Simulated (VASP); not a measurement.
# TaS2 (v_ha.a) in VASP: single point with PBEsol+D3(BJ)

Aim: the single point of TaS2 (v_ha.a) with PBEsol+D3(BJ).

Everything below comes from runs of VASP 6.6.1. Logs are shortened: lines on timing, memory, paths and dates and some standing lists are left out, and cuts for length are marked.

### Step 1. The cell of the first run

The cell holds a slab with vacuum, 3 atoms: a = 3.274 Å, b = 3.274 Å, c = 24.520 Å, α = 90.00°, β = 90.00°, γ = 120.00°.

### Step 2. Single point, PBEsol+D3(BJ)

INCAR reads:

```
PREC = Accurate ; ENCUT = 400
EDIFF = 1E-6 ; ISMEAR = 0
SIGMA = 0.04 ; LREAL = False
LASPH = True ; NELM = 120
ALGO = Normal ; ISIF = 2
LWAVE = False ; LCHARG = True
LDIPOL = True ; IDIPOL = 3
DIPOL = 0.5 0.5 0.384 ; GGA = PS
IVDW = 12 ; LELF = True
LVHAR = True ; LVACPOTAV = True
NBANDS = 18 ; GGA_COMPAT = False
NELMDL = -8
```

KPOINTS reads:

```
Automatic mesh
0
Gamma
  12 12 1
```

POSCAR reads:

```
TaS2
1.0
    3.2742291225      0.0000000000      0.0000000000
   -1.6371145613      2.8355655979      0.0000000000
    0.0000000000      0.0000000000     24.5200000000
S Ta
2 1
Direct
    0.6666666667      0.3333333333      0.3199509501
    0.6666666667      0.3333333333      0.4472781097
    0.3333333333      0.6666666667      0.3839650093
```

Potentials or basis: VASP PAW PBE potentials, release 64 (S, Ta_pv).

On the command line:

```sh
> cat potpaw_PBE.64/S/POTCAR potpaw_PBE.64/Ta_pv/POTCAR > POTCAR
> mpirun -np 1 vasp_std > vasp.out
```

OUTCAR:

```text
PREC = Accurate
   ENCUT = 400
   EDIFF = 1E-6
   ISMEAR = 0
   LREAL = False
   LASPH = True
   NELM = 120
   ISIF = 2
   GGA = PS
   IVDW = 12
   NELMDL = -8
 IVDW          = 12

 ion  position               nearest neighbor table
   1  0.667  0.333  0.320-   3 2.46   3 2.46   3 2.46
   2  0.667  0.333  0.447-   3 2.45   3 2.45   3 2.45
   3  0.333  0.667  0.384-   2 2.45   2 2.45   2 2.45   1 2.46   1 2.46   1 2.46

  LATTYP: Found a hexagonal cell.
 ALAT       =     3.2742291225
 C/A-ratio  =     7.4887856294

  Lattice vectors:

 A1 = (   3.2742291225,   0.0000000000,   0.0000000000)
 A2 = (  -1.6371145613,   2.8355655979,   0.0000000000)
 A3 = (   0.0000000000,   0.0000000000,  24.5200000000)

Analysis of symmetry for initial positions (statically):
=====================================================================
 Subroutine PRICEL returns:
 Original cell was already a primitive cell.

 Routine SETGRP: Setting up the symmetry group for a
 hexagonal supercell.

 Subroutine GETGRP returns: Found  6 space group operations
 (whereof  6 operations were pure point group operations)
 out of a pool of 24 trial point group operations.

The static configuration has the point symmetry C_3v.

Analysis of symmetry for dynamics (positions and initial velocities):
=====================================================================
 Subroutine PRICEL returns:
 Original cell was already a primitive cell.

 Routine SETGRP: Setting up the symmetry group for a
 hexagonal supercell.

 Subroutine GETGRP returns: Found  6 space group operations
 (whereof  6 operations were pure point group operations)
 out of a pool of 24 trial point group operations.

The dynamic configuration has the point symmetry C_3v.

 Subroutine INISYM returns: Found  6 space group operations
 (whereof  6 operations are pure point group operations),
 and found     1 'primitive' translations

----------------------------------------------------------------------------------------

                                     Primitive cell

  volume of cell :     227.6508

  direct lattice vectors                    reciprocal lattice vectors
     3.274229122  0.000000000  0.000000000     0.305415401  0.176331664  0.000000000
    -1.637114561  2.835565598  0.000000000     0.000000000  0.352663328  0.000000000
     0.000000000  0.000000000 24.520000000     0.000000000  0.000000000  0.040783034

  length of vectors
     3.274229122  3.274229123 24.520000000     0.352663328  0.352663328  0.040783034

  position of ions in fractional coordinates (direct lattice)
     0.666666667  0.333333333  0.319950950
     0.666666667  0.333333333  0.447278110
     0.333333333  0.666666667  0.383965009

  ion indices of the primitive-cell ions
   primitive index   ion index
                 1           1
                 2           2
                 3           3

----------------------------------------------------------------------------------------

 KPOINTS: Automatic mesh

Automatic generation of k-mesh.
 Grid dimensions read from file:
 generate k-points for:   12   12    1

 Generating k-lattice:

  Cartesian coordinates                     Fractional coordinates (reciprocal lattice)
     0.025451283  0.014694305  0.000000000     0.083333333  0.000000000  0.000000000
     0.000000000  0.029388611  0.000000000     0.000000000  0.083333333  0.000000000
     0.000000000  0.000000000  0.040783034     0.000000000  0.000000000  1.000000000

  Length of vectors
     0.029388611  0.029388611  0.040783034

  Shift w.r.t. Gamma in fractional coordinates (k-lattice)
     0.000000000  0.000000000  0.000000000

 Subroutine IBZKPT returns following result:
 ===========================================

 Found     19 irreducible k-points:

 Following reciprocal coordinates:
            Coordinates               Weight
  0.000000  0.000000  0.000000      1.000000
  0.083333  0.000000  0.000000      6.000000
  0.166667  0.000000  0.000000      6.000000
  0.250000  0.000000  0.000000      6.000000
  0.333333  0.000000  0.000000      6.000000
  0.416667  0.000000  0.000000      6.000000
[... 11 lines left out ...]
  0.333333  0.250000  0.000000     12.000000
  0.333333  0.333333  0.000000      2.000000
   k-points           NKPTS =     19   k-points in BZ     NKDIM =     19   number of bands    NBANDS=     18
   number of dos      NEDOS =    301   number of ions     NIONS =      3
   total plane-waves  NPLWV =  92160
   dimension x,y,z NGX =    24 NGY =   24 NGZ =  160
   dimension x,y,z NGXF=    48 NGYF=   48 NGZF=  320
   ions per type =               2   1
   NGX,Y,Z   is equivalent  to a cutoff of  12.19, 12.19, 10.85 a.u.
   NGXF,Y,Z  is equivalent  to a cutoff of  24.37, 24.37, 21.70 a.u.
 SYSTEM =  unknown system
   PREC   = accura    normal or accurate (medium, high low for compatibility)
   ISTART =      0    job   : 0-new  1-cont  2-samecut
   ICHARG =      2    charge: 1-file 2-atom 10-const
   ISPIN  =      1    spin polarized calculation?
   LNONCOLLINEAR =      F non collinear calculations
   LSORBIT =      F    spin-orbit coupling
   LASPH  =      T    aspherical Exc in radial PAW
   ENCUT  =  400.0 eV  29.40 Ry    5.42 a.u.   5.34  5.34 39.99*2*pi/ulx,y,z
   NELM   =    120;   NELMIN=  2; NELMDL= -8     # of ELM steps
   EDIFF  = 0.1E-05   stopping-criterion for ELM
   LREAL  =      F    real-space projection
   EDIFFG = 0.1E-04   stopping-criterion for IOM
   NSW    =      0    number of steps for IOM
   IBRION =     -1    ionic relax: 0-MD 1-quasi-New 2-CG
   NFREE  =      0    steps in history (QN), initial steepest desc. (CG)
   ISIF   =      2    stress and relaxation
   ISYM   =      2    0-nonsym 1-usesym 2-fastsym
   POTIM  = 0.5000    time-step for ionic-motion
   TEBEG  =    0.0;   TEEND  =   0.0 temperature during run
   PSTRESS=    0.0 pullay stress
   NELECT =      23.0000    total number of electrons
   NUPDOWN=      -1.0000    fix difference up-down
   EMIN   =  10.00;   EMAX   =-10.00  energy-range for DOS
   EFERMI =   0.00;   METHOD = LEGACY
   ISMEAR =     0;   SIGMA  =   0.04  broadening in eV -4-tet -1-fermi 0-gaus
   EFERMI_NEDOS =   21; number of points for ismear=-14 and -15
   IALGO  =     38    algorithm
   IMIX   =      4    mixing-type and parameters
     AMIX     =   0.40;   BMIX     =  1.00
     AMIX_MAG =   1.60;   BMIX_MAG =  1.00
  volume/ion in A,a.u.               =      75.88       512.09
  Fermi-wavevector in a.u.,A,eV,Ry     =   0.762479  1.440876  7.910070  0.581374
  Thomas-Fermi vector in A             =   1.861949
   LORBIT       =      0    0 simple, 1 ext, 2 COOP (PROOUT), +10 PAW based schemes
   GGA     = PS    functional components
   LHFCALC =     F    Hartree Fock is set to
   AEXX    =    0.0000 exact exchange contribution
   IVDW    =    12    specifies the selected vdW correction
   LEPSILON=     F    determine dielectric tensor
   LRPA    =     F    only Hartree local field effects (RPA)
 non-spin polarized calculation
 Gauss-broadening in eV      SIGMA  =   0.04
  energy-cutoff  :      400.00
  volume of cell :      227.65
 maximum number of plane-waves:      4219
 NGX is ok and might be reduce to    24
   NGX = 11   NGY = 11   NGZ = 79

 dipolmoment           0.000000      0.000000      0.000182 electrons x Angstroem

 number of electron      22.9999999 magnetization

 dipolmoment           0.000000      0.000000     -0.002098 electrons x Angstroem

 Free energy of the ion-electron system (eV)
  ---------------------------------------------------
  ext. energy  EPLUGINS =         0.00000000
  ---------------------------------------------------
  free energy    TOTEN  =       -24.58940318 eV

  energy without entropy =      -24.58818524  energy(sigma->0) =      -24.58879421

 E-fermi :  -3.2794     XC(G=0):  -3.0546

 val. band max:       -3.2828443899   @ k =   0.2500   0.0000   0.0000
 cond. band min:      -3.1967678426   @ k =   0.3333   0.1667   0.0000
 fundamental gap:      0.0860765472
 Fermi energy:        -3.2794487044

 k-point     1 :       0.0000    0.0000    0.0000
  band No.  band energies     occupation
      1     -37.6040      2.00000
      2     -37.4488      2.00000
      3     -37.4488      2.00000
      4     -17.4203      2.00000
      5     -15.7764      2.00000
      6      -9.0115      2.00000
[... 10 lines left out ...]
     17       1.6353      0.00000
     18       2.4325      0.00000

 k-point     2 :       0.0833    0.0000    0.0000
  band No.  band energies     occupation
      1     -37.5992      2.00000
      2     -37.4741      2.00000
      3     -37.4545      2.00000
      4     -17.3134      2.00000
      5     -15.7442      2.00000
      6      -8.8835      2.00000
[... 10 lines left out ...]
     17       2.0887      0.00000
     18       2.5687      0.00000

 k-point     3 :       0.1667    0.0000    0.0000
  band No.  band energies     occupation
      1     -37.5861      2.00000
      2     -37.5426      2.00000
      3     -37.4702      2.00000
      4     -17.0106      2.00000
      5     -15.6534      2.00000
      6      -8.5369      2.00000
[... 10 lines left out ...]
     17       2.7830      0.00000
     18       2.9507      0.00000

 k-point     4 :       0.2500    0.0000    0.0000
  band No.  band energies     occupation
      1     -37.6348      2.00000
      2     -37.5681      2.00000
      3     -37.4915      2.00000
      4     -16.5667      2.00000
      5     -15.5209      2.00000
      6      -8.1829      2.00000
[... 270 lines left out ...]
      4     -15.5304      2.00000
      5     -15.1949      2.00000
      6      -8.4004      2.00000
[... 10 lines left out ...]
     17       4.0292      0.00000
     18       4.9910      0.00000

 k-point    18 :       0.3333    0.2500    0.0000
  band No.  band energies     occupation
      1     -37.7519      2.00000
      2     -37.6397      2.00000
      3     -37.5253      2.00000
      4     -15.3135      2.00000
      5     -15.1194      2.00000
      6      -8.3582      2.00000
[... 10 lines left out ...]
     17       3.5837      0.00000
     18       4.8227      0.00000

 k-point    19 :       0.3333    0.3333    0.0000
  band No.  band energies     occupation
      1     -37.7249      2.00000
      2     -37.6820      2.00000
      3     -37.5229      2.00000
      4     -15.2355      2.00000
      5     -15.0863      2.00000
      6      -8.3859      2.00000
[... 10 lines left out ...]
     17       3.9034      0.00000
     18       4.1785      0.00000

------------------------ aborting loop because EDIFF is reached ----------------------------------------

 Edisp (eV)   -0.71707

 E8    (eV) :    -0.4882

  FORCE on cell =-STRESS in cart. coord.  units (eV):
  Direction    XX          YY          ZZ          XY          YZ          ZX
  --------------------------------------------------------------------------------------
  -------------------------------------------------------------------------------------
  Total       0.04832     0.04832     0.12395    -0.00000     0.00000     0.00000
  in kB       0.34004     0.34004     0.87237    -0.00000     0.00000     0.00000
  external pressure =        0.52 kB  Pullay stress =        0.00 kB

 VOLUME and BASIS-vectors are now :
 -----------------------------------------------------------------------------
  energy-cutoff  :      400.00
  volume of cell :      227.65
      direct lattice vectors                 reciprocal lattice vectors
     3.274229122  0.000000000  0.000000000     0.305415401  0.176331664  0.000000000
    -1.637114561  2.835565598  0.000000000     0.000000000  0.352663328  0.000000000
     0.000000000  0.000000000 24.520000000     0.000000000  0.000000000  0.040783034

 POSITION                                       TOTAL-FORCE (eV/Angst)
 -----------------------------------------------------------------------------------
      1.63711      0.94519      7.84520        -0.000000      0.000000      0.056718
      1.63711      0.94519     10.96726         0.000000     -0.000000      0.154313
     -0.00000      1.89038      9.41482        -0.000000      0.000000     -0.211032
 -----------------------------------------------------------------------------------
    total drift:                               -0.000000      0.000000     -0.000153

  FREE ENERGIE OF THE ION-ELECTRON SYSTEM (eV)
  ---------------------------------------------------
  free  energy   TOTEN  =       -25.3064705598 eV

  energy  without entropy=      -25.3052526226  energy(sigma->0) =      -25.30586159

 vacuum level on the upper side and lower side of the slab         2.645         2.686
```

Run time: 3.1 min. Hardware: 1 thread of AMD EPYC 7R43 (Zen 3), shared host; peak memory 0.24 GiB.

What came out:

```
Free energy                : -25.3065 eV
Largest force              : 0.211 eV/Å
Dispersion energy per atom : -0.239 eV
```

Forces in eV/Å, atoms in the order of the input:
```
S    0.000  0.000  0.057
S    0.000  0.000  0.154
Ta   0.000  0.000 -0.211
```

Levels at points of the mesh, in eV from the Fermi level:
| k point | band 7 | band 8 | band 9 | band 10 | band 11 | band 12 | band 13 | band 14 | band 15 | band 16 |
| --- | --- | --- | --- | --- | --- | --- | --- | --- | --- | --- |
| (0.00, 0.00, 0.00) | -2.35 | -2.35 | -1.59 | -1.15 | -1.15 | 0.98 | 3.46 | 3.46 | 3.56 | 3.56 |
| (0.50, 0.00, 0.00) | -4.51 | -3.85 | -2.87 | -1.58 | -1.08 | -0.27 | 3.92 | 4.29 | 4.59 | 5.52 |

Caveat: the PAW data sets were made with another functional, which shifts forces and pressure a little; spin-orbit coupling is left out, which moves the levels of the heavy elements.
